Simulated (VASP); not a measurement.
A run of VASP 6.6.1 is set up as follows.

File INCAR:

```
PREC = Accurate
ENCUT = 520
EDIFF = 1E-7
ISMEAR = 0
SIGMA = 0.1
LREAL = F
LASPH = T
NELM = 100
ALGO = Normal
ISIF = 2
LWAVE = F
LCHARG = F
GGA = PE
NBANDS = 22
```

Contents of KPOINTS:

```
Automatic mesh
0
Gamma
  8 8 10
```

File POSCAR:

```
LiS4
1.0
    5.0077825265      0.0000000000      0.0000000000
    0.0000000000      5.0077825265      0.0000000000
    0.0000000000      0.0000000000      3.9029735990
Li S
1 4
Direct
    0.0000000000      0.0000000000      0.0000000000
    0.2777082298      0.2777082298      0.5000000000
    0.7222917702      0.7222917702      0.5000000000
    0.7222917702      0.2777082298      0.5000000000
    0.2777082298      0.7222917702      0.5000000000
```

Potentials or basis: VASP PAW PBE potentials, release 64 (Li_sv, S).

Launch:

```console
$ cat potpaw_PBE.64/Li_sv/POTCAR potpaw_PBE.64/S/POTCAR > POTCAR
$ mpirun -np 1 vasp_std > vasp.out
```

(1) Estimate the largest force.

(2) Predict the band gap on the k mesh.

Results:

(1) 0.069 eV/Å.

(2) zero (an odd number of electrons rules out a gap without spin polarisation).

The PBE single point behind this (5 atoms in its input) took 65 s (wall time) on one MPI rank of Intel Xeon 6975P-C (Granite Rapids). The host was shared with other jobs.
